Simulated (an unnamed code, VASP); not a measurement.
**InGaPdSe2: VASP beside the unnamed code**

```xyz
5
Lattice="4.2325 0.0000 0.0000 -2.1162 3.6654 0.0000 0.0000 0.0000 7.3283" Properties=species:S:1:pos:R:3 pbc="T T T"
In    0.0000    2.4436    0.0264
Ga    0.0000    0.0000    3.1155
Pd    2.1162    1.2218    4.1155
Se    2.1162    1.2218    1.6400
Se    0.0000    0.0000    5.7593
```

Change from the starting cell: species swapped into the LaZnAgAs2 type (P3m1, No. 156).

Alike in both runs: task single point; functional PBE; k mesh 6 × 6 × 4; occupations gaussian, width 0.1 eV; collinear spin.

```csv
,VASP,unnamed code
version,VASP 6.6.1,unnamed code
potentials or method,"VASP PAW PBE potentials, release 64 (In_d, Ga_d, Pd, Se)","scalar-relativistic, plane waves, PAW"
plane-wave cutoff (eV),500,420
valence electrons in the cell,48,76
```

```csv
,VASP,unnamed code,unnamed code less VASP
gap on the k mesh at the Fermi level (eV),none,none,-
pressure (GPa),0.8,0.7,-0.07
"traceless stress, the component that is largest in VASP (GPa)",2.06,2.04,-0.023
rms of the force components (eV/Å),0.123,0.120,-0.0030
net moment per atom (μB),0.00,0.00,0.000
```

Atom by atom the forces differ by 0.006 eV/Å (rms over components). A gap of «none» marks a metal or a gap that the smearing closes. The functional is the same, so the differences come from potentials, cutoffs and numerics. VASP's potentials hold 48 valence electrons a cell and the unnamed code's 76, so a difference there can come from the potentials and not from the codes. The unnamed code's warnings: seeded moment not kept.

How long it took:

- unnamed code: 46 s of wall time on 1 thread of an Intel Xeon at 2.7 GHz, started by `dft run input.yaml --threads 1 --pin off --max-ram 2560MiB --backend cpu --events-out ev --progress --plain --runs-dir out`.

Each time is that of a single run on a shared host, so it is rough. A time includes anything else that the run computed. The unnamed code was a development build.
